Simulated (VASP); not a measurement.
# AlFe (Pm-3m) in VASP: single point with r2SCAN

Aim: the single point of AlFe with r2SCAN.

Everything below comes from runs of VASP 6.6.1. Logs are shortened: lines on timing, memory, paths and dates and some standing lists are left out, and cuts for length are marked.

### 1 The cell of the first run

It takes space group Pm-3m (No. 221, cubic). The conventional cell has a = 2.930 Å, b = 2.930 Å, c = 2.930 Å, α = 90.00°, β = 90.00°, γ = 90.00°. Fe (site symmetry m-3m) has 8 Al at 2.54 Å and 6 Fe at 2.93 Å within 3.3 Å. Within 3.3 Å of Al (site symmetry m-3m) lie 8 Fe at 2.54 Å and 6 Al at 2.93 Å.

### 2 Single point, r2SCAN

The input, POSCAR:

```
AlFe
1.0
    2.9299600000      0.0000000000      0.0000000000
    0.0000000000      2.9299600000      0.0000000000
    0.0000000000      0.0000000000      2.9299600000
Fe Al
1 1
Direct
    0.5000000000      0.5000000000      0.5000000000
    0.0000000000      0.0000000000      0.0000000000
```

The input, INCAR.step1:

```
SYSTEM = AlFe
  PREC = Accurate
  ENCUT = 660
  ISMEAR = 0
  SIGMA = 0.162
  LREAL = .False.
  LASPH = .True.
  NELM = 120
  NBANDS = 12
  GGA = PE
  ALGO = Normal
  EDIFF = 1E-5
  LWAVE = .True.
  LCHARG = .False.
  GGA_COMPAT = .False.
```

The input, INCAR.step2:

```
SYSTEM = AlFe
  PREC = Accurate
  ENCUT = 660
  EDIFF = 1E-6
  ISMEAR = 0
  SIGMA = 0.162
  LREAL = .False.
  LASPH = .True.
  NELM = 120
  ALGO = Normal
  ISIF = 2
  LWAVE = .False.
  LCHARG = .False.
  METAGGA = R2SCAN
  LMIXTAU = .True.
  NBANDS = 12
  ISTART = 1
  GGA_COMPAT = .False.
```

The input, KPOINTS:

```
Automatic mesh
0
Gamma
  11 11 11
  0 0 0
```

Potentials or basis: VASP PAW PBE potentials, release 64 (Fe, Al).

Run with:

```sh
$ cat potpaw_PBE.64/Fe/POTCAR potpaw_PBE.64/Al/POTCAR > POTCAR
$ cp INCAR.step1 INCAR
$ mpirun -np 1 vasp_std > vasp.out
$ cp INCAR.step2 INCAR
$ mpirun -np 1 vasp_std > vasp.out
```

OUTCAR:

```text
SYSTEM = AlFe
   PREC = Accurate
   ENCUT = 660
   EDIFF = 1E-6
   ISMEAR = 0
   LREAL = .False.
   LASPH = .True.
   NELM = 120
   ISIF = 2
   METAGGA = R2SCAN
   ISTART = 1

 ion  position               nearest neighbor table
   1  0.500  0.500  0.500-   2 2.54   2 2.54   2 2.54   2 2.54   2 2.54   2 2.54   2 2.54   2 2.54

   2  0.000  0.000  0.000-   1 2.54   1 2.54   1 2.54   1 2.54   1 2.54   1 2.54   1 2.54   1 2.54

  LATTYP: Found a simple cubic cell.
 ALAT       =     2.9299600000

  Lattice vectors:

 A1 = (   2.9299600000,   0.0000000000,   0.0000000000)
 A2 = (   0.0000000000,   2.9299600000,   0.0000000000)
 A3 = (   0.0000000000,   0.0000000000,   2.9299600000)

Analysis of symmetry for initial positions (statically):
=====================================================================
 Subroutine PRICEL returns:
 Original cell was already a primitive cell.

 Routine SETGRP: Setting up the symmetry group for a
 simple cubic supercell.

 Subroutine GETGRP returns: Found 48 space group operations
 (whereof 48 operations were pure point group operations)
 out of a pool of 48 trial point group operations.

The static configuration has the point symmetry O_h .

Analysis of symmetry for dynamics (positions and initial velocities):
=====================================================================
 Subroutine PRICEL returns:
 Original cell was already a primitive cell.

 Routine SETGRP: Setting up the symmetry group for a
 simple cubic supercell.

 Subroutine GETGRP returns: Found 48 space group operations
 (whereof 48 operations were pure point group operations)
 out of a pool of 48 trial point group operations.

The dynamic configuration has the point symmetry O_h .

 Subroutine INISYM returns: Found 48 space group operations
 (whereof 48 operations are pure point group operations),
 and found     1 'primitive' translations

----------------------------------------------------------------------------------------

                                     Primitive cell

  volume of cell :      25.1527

  direct lattice vectors                    reciprocal lattice vectors
     2.929960000  0.000000000  0.000000000     0.341301588  0.000000000  0.000000000
     0.000000000  2.929960000  0.000000000     0.000000000  0.341301588  0.000000000
     0.000000000  0.000000000  2.929960000     0.000000000  0.000000000  0.341301588

  length of vectors
     2.929960000  2.929960000  2.929960000     0.341301588  0.341301588  0.341301588

  position of ions in fractional coordinates (direct lattice)
     0.500000000  0.500000000  0.500000000
     0.000000000  0.000000000  0.000000000

  ion indices of the primitive-cell ions
   primitive index   ion index
                 1           1
                 2           2

----------------------------------------------------------------------------------------

 KPOINTS: Automatic mesh

Automatic generation of k-mesh.
 Grid dimensions read from file:
 generate k-points for:   11   11   11

 Generating k-lattice:

  Cartesian coordinates                     Fractional coordinates (reciprocal lattice)
     0.031027417  0.000000000  0.000000000     0.090909091  0.000000000  0.000000000
     0.000000000  0.031027417  0.000000000     0.000000000  0.090909091  0.000000000
     0.000000000  0.000000000  0.031027417     0.000000000  0.000000000  0.090909091

  Length of vectors
     0.031027417  0.031027417  0.031027417

  Shift w.r.t. Gamma in fractional coordinates (k-lattice)
     0.000000000  0.000000000  0.000000000

 Subroutine IBZKPT returns following result:
 ===========================================

 Found     56 irreducible k-points:

 Following reciprocal coordinates:
            Coordinates               Weight
  0.000000  0.000000  0.000000      1.000000
  0.090909  0.000000  0.000000      6.000000
  0.181818  0.000000  0.000000      6.000000
  0.272727  0.000000  0.000000      6.000000
  0.363636  0.000000  0.000000      6.000000
  0.454545  0.000000  0.000000      6.000000
[... 16 lines left out ...]
  0.181818  0.090909  0.090909     24.000000
  0.272727  0.090909  0.090909     24.000000
 [... further k-points ...]
   k-points           NKPTS =     56   k-points in BZ     NKDIM =     56   number of bands    NBANDS=     12
   number of dos      NEDOS =    301   number of ions     NIONS =      2
   total plane-waves  NPLWV =  21952
   dimension x,y,z NGX =    28 NGY =   28 NGZ =   28
   dimension x,y,z NGXF=    56 NGYF=   56 NGZF=   56
   ions per type =               1   1
   NGX,Y,Z   is equivalent  to a cutoff of  15.89, 15.89, 15.89 a.u.
   NGXF,Y,Z  is equivalent  to a cutoff of  31.77, 31.77, 31.77 a.u.
 SYSTEM =  AlFe
   PREC   = accura    normal or accurate (medium, high low for compatibility)
   ISTART =      1    job   : 0-new  1-cont  2-samecut
   ICHARG =      0    charge: 1-file 2-atom 10-const
   ISPIN  =      1    spin polarized calculation?
   LNONCOLLINEAR =      F non collinear calculations
   LSORBIT =      F    spin-orbit coupling
   LASPH  =      T    aspherical Exc in radial PAW
   ENCUT  =  660.0 eV  48.51 Ry    6.96 a.u.   6.14  6.14  6.14*2*pi/ulx,y,z
   NELM   =    120;   NELMIN=  2; NELMDL=  0     # of ELM steps
   EDIFF  = 0.1E-05   stopping-criterion for ELM
   LREAL  =      F    real-space projection
   EDIFFG = 0.1E-04   stopping-criterion for IOM
   NSW    =      0    number of steps for IOM
   IBRION =     -1    ionic relax: 0-MD 1-quasi-New 2-CG
   NFREE  =      0    steps in history (QN), initial steepest desc. (CG)
   ISIF   =      2    stress and relaxation
   ISYM   =      2    0-nonsym 1-usesym 2-fastsym
   POTIM  = 0.5000    time-step for ionic-motion
   TEBEG  =    0.0;   TEEND  =   0.0 temperature during run
   PSTRESS=    0.0 pullay stress
   NELECT =      11.0000    total number of electrons
   NUPDOWN=      -1.0000    fix difference up-down
   EMIN   =  10.00;   EMAX   =-10.00  energy-range for DOS
   EFERMI =   0.00;   METHOD = LEGACY
   ISMEAR =     0;   SIGMA  =   0.16  broadening in eV -4-tet -1-fermi 0-gaus
   EFERMI_NEDOS =   21; number of points for ismear=-14 and -15
   IALGO  =     38    algorithm
   IMIX   =      4    mixing-type and parameters
     AMIX     =   0.40;   BMIX     =  1.00
     AMIX_MAG =   1.60;   BMIX_MAG =  1.00
  volume/ion in A,a.u.               =      12.58        84.87
  Fermi-wavevector in a.u.,A,eV,Ry     =   1.242636  2.348242 21.009368  1.544145
  Thomas-Fermi vector in A             =   2.376982
   LORBIT       =      0    0 simple, 1 ext, 2 COOP (PROOUT), +10 PAW based schemes
   METAGGA = R2SCAN    functional components
   LHFCALC =     F    Hartree Fock is set to
   AEXX    =    0.0000 exact exchange contribution
   IVDW    =     0    specifies the selected vdW correction
   LEPSILON=     F    determine dielectric tensor
   LRPA    =     F    only Hartree local field effects (RPA)
 non-spin polarized calculation
 Gauss-broadening in eV      SIGMA  =   0.16
  energy-cutoff  :      660.00
  volume of cell :       25.15
 maximum number of plane-waves:       983
 NGX is ok and might be reduce to    28

 number of electron      11.0000004 magnetization

 Free energy of the ion-electron system (eV)
  ---------------------------------------------------
  ext. energy  EPLUGINS =         0.00000000
  ---------------------------------------------------
  free energy    TOTEN  =       -21.19113620 eV

  energy without entropy =      -21.14992263  energy(sigma->0) =      -21.17052941

 E-fermi :   7.1480     XC(G=0): -12.8021

 val. band max:        7.1448325338   @ k =   0.0909   0.0909   0.0000
 cond. band min:       7.1528808942   @ k =   0.4545   0.3636   0.2727
 fundamental gap:      0.0080483604
 Fermi energy:         7.1479575527

 k-point     1 :       0.0000    0.0000    0.0000
  band No.  band energies     occupation
      1      -3.3408      2.00000
      2       5.2152      2.00000
      3       5.2152      2.00000
      4       7.2507      0.36959
      5       7.2507      0.36959
      6       7.2507      0.36957
      7      13.7412      0.00000
      8      13.7412      0.00000
      9      13.7412      0.00000
     10      16.7185      0.00000
     11      16.7185      0.00000
     12      23.1762      0.00000

 k-point     2 :       0.0909    0.0000    0.0000
  band No.  band energies     occupation
      1      -3.1841      2.00000
      2       5.1800      2.00000
      3       5.2636      2.00000
      4       7.1589      0.92416
      5       7.1589      0.92413
      6       7.2600      0.32797
      7      12.4986      0.00000
      8      13.9675      0.00000
      9      13.9675      0.00000
     10      16.6885      0.00000
     11      17.8752      0.00000
     12      23.6792      0.00000

 k-point     3 :       0.1818    0.0000    0.0000
  band No.  band energies     occupation
      1      -2.7182      2.00000
      2       4.9833      2.00000
      3       5.3969      2.00000
      4       6.9305      1.94237
      5       6.9305      1.94236
      6       7.2850      0.23153
      7      10.6882      0.00000
      8      14.6020      0.00000
      9      14.6020      0.00000
     10      16.6010      0.00000
     11      19.4077      0.00000
     12      25.2674      0.00000

 k-point     4 :       0.2727    0.0000    0.0000
  band No.  band energies     occupation
      1      -1.9568      2.00000
      2       4.3716      2.00000
      3       5.5799      2.00000
      4       6.6627      1.99998
      5       6.6627      1.99998
      6       7.3179      0.13783
      7       9.3711      0.00000
      8      15.5553      0.00000
      9      15.5553      0.00000
     10      16.4690      0.00000
     11      20.5700      0.00000
     12      23.5803      0.00000

 k-point     5 :       0.3636    0.0000    0.0000
  band No.  band energies     occupation
      1      -0.9245      2.00000
      2       3.2167      2.00000
      3       5.7578      2.00000
      4       6.4405      2.00000
      5       6.4405      2.00000
      6       7.3485      0.08006
      7       8.7614      0.00000
      8      16.3268      0.00000
      9      16.7495      0.00000
     10      16.7495      0.00000
     11      21.5796      0.00000
     12      21.6228      0.00000
[... 228 lines left out ...]
      1       2.3772      2.00000
      2       4.4277      2.00000
      3       5.0463      2.00000
      4       5.6430      2.00000
      5       6.5475      2.00000
      6       6.5566      2.00000
      7       8.2408      0.00000
      8      10.8692      0.00000
      9      11.6133      0.00000
     10      20.3090      0.00000
     11      22.8449      0.00000
     12      23.3690      0.00000

 k-point    22 :       0.0909    0.0909    0.0909
  band No.  band energies     occupation
      1      -2.8733      2.00000
      2       5.2458      2.00000
      3       5.2458      2.00000
      4       7.0210      1.73218
      5       7.0967      1.34572
      6       7.0967      1.34570
      7      12.6465      0.00000
      8      12.6465      0.00000
      9      13.4339      0.00000
     10      18.5338      0.00000
     11      18.5338      0.00000
     12      24.5206      0.00000

 k-point    23 :       0.1818    0.0909    0.0909
  band No.  band energies     occupation
      1      -2.4131      2.00000
      2       5.0889      2.00000
      3       5.3761      2.00000
      4       6.8067      1.99711
      5       6.8539      1.98975
      6       7.1156      1.22251
      7      10.9576      0.00000
      8      13.1465      0.00000
      9      13.8395      0.00000
     10      18.5372      0.00000
     11      20.3674      0.00000
     12      24.1227      0.00000

 k-point    24 :       0.2727    0.0909    0.0909
  band No.  band energies     occupation
      1      -1.6621      2.00000
      2       4.5178      2.00000
      3       5.5597      2.00000
      4       6.5662      2.00000
      5       6.6086      2.00000
      6       7.1543      0.95554
      7       9.5724      0.00000
      8      13.8459      0.00000
      9      14.6659      0.00000
     10      18.4555      0.00000
     11      21.7692      0.00000
     12      22.4614      0.00000

 [... further k-points ...]

------------------------ aborting loop because EDIFF is reached ----------------------------------------

  FORCE on cell =-STRESS in cart. coord.  units (eV):
  Direction    XX          YY          ZZ          XY          YZ          ZX
  --------------------------------------------------------------------------------------
  -------------------------------------------------------------------------------------
  Total       -2.3160078     -2.3160078     -2.3160078      0.0000000     -0.0000000      0.0000000
  in kB     -147.5249693   -147.5249693   -147.5249693      0.0000000     -0.0000000      0.0000000
  external PRESSURE =    -147.5249693 kB  Pullay stress =       0.0000000 kB

 VOLUME and BASIS-vectors are now :
 -----------------------------------------------------------------------------
  energy-cutoff  :      660.00
  volume of cell :       25.15
      direct lattice vectors                 reciprocal lattice vectors
     2.929960000  0.000000000  0.000000000     0.341301588  0.000000000  0.000000000
     0.000000000  2.929960000  0.000000000     0.000000000  0.341301588  0.000000000
     0.000000000  0.000000000  2.929960000     0.000000000  0.000000000  0.341301588

 POSITION                                       TOTAL-FORCE (eV/Angst)
 -----------------------------------------------------------------------------------
      1.46498      1.46498      1.46498         0.000000      0.000000      0.000000
      0.00000      0.00000      0.00000         0.000000      0.000000      0.000000
 -----------------------------------------------------------------------------------
    total drift:                                0.000000      0.000000      0.000000

  FREE ENERGIE OF THE ION-ELECTRON SYSTEM (eV)
  ---------------------------------------------------
  free  energy   TOTEN  =       -21.1911361994 eV

  energy  without entropy=      -21.1499226285  energy(sigma->0) =      -21.17052941
```

It took 78 s on 1 thread of Intel Xeon (Emerald Rapids), shared host; peak memory 0.18 GiB.

Results:

| Quantity | Value |
| --- | --- |
| Free energy | -21.1911 eV |
| Pressure | -14.8 GPa |
| Band gap on the k mesh | zero (an odd number of electrons rules out a gap without spin polarisation) |

Levels at points of the mesh, in eV from the Fermi level:
```csv
k point,band 4,band 5,band 6,band 7,band 8,band 9
"(0.00, 0.00, 0.00)",0.10,0.10,0.10,6.59,6.59,6.59
```

Caveat: the cell stands under tension; the PAW data sets were made with another functional, which shifts forces and pressure a little; the run has no spin polarisation.
